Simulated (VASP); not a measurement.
Here is a VASP 6.6.1 calculation.

The input INCAR:

```
PREC     = Accurate       # precision mode
ENCUT    = 500            # plane-wave cutoff, eV
EDIFF    = 1E-6           # SCF threshold, eV
ISMEAR   = 0              # smearing method
SIGMA    = 0.01           # smearing width, eV
LREAL    = F              # projectors in reciprocal space
LASPH    = T              # aspherical terms in the spheres
NELM     = 120            # most SCF steps
ALGO     = Normal         # electronic algorithm
ISIF     = 2              # what is computed and relaxed
LWAVE    = F              # write WAVECAR
LCHARG   = F              # write CHGCAR
GGA      = PE             # functional
NBANDS   = 21             # bands
GGA_COMPAT= F
```

File KPOINTS:

```
regular mesh
0
Gamma
  6 6 6
```

The input POSCAR:

```
BiB2Sb
1.0
    1.9435202598      1.1220919452      6.3552656306
   -1.9435202598      1.1220919452      6.3552656306
    0.0000000000     -2.2441838903      6.3552656306
Sb Bi B
1 1 2
Direct
    0.0003260973      0.0003260973      0.0003260973
    0.4997200655      0.4997200655      0.4997200655
    0.6281426064      0.6281426064      0.6281426064
    0.1218112309      0.1218112309      0.1218112309
```

Potentials or basis: VASP PAW PBE potentials, release 64 (Sb, Bi_d, B).

The run is started by

```sh
$ cat potpaw_PBE.64/Sb/POTCAR potpaw_PBE.64/Bi_d/POTCAR potpaw_PBE.64/B/POTCAR > POTCAR
$ mpirun -np 1 vasp_std > vasp.out
```

Predict the band gap on the k mesh.

0.46 eV (least direct gap 0.51 eV).

Estimate the largest force.

0.060 eV/Å.

What does it give for the pressure?

-4.3 GPa.

Forces in eV/Å, atoms in the order of the input:
```
Sb   0.000  0.000  0.039
Bi   0.000  0.000 -0.060
B    0.000  0.000  0.000
B    0.000  0.000  0.021
```

Caveat: the cell stands under tension; spin-orbit coupling is left out, which moves the levels of the heavy elements. A k mesh can miss the band edges.

The PBE single point behind this (4 atoms in its input) took 3.2 min of wall time on one MPI rank of Intel Xeon 8481C. The host was shared, so the time is rough.
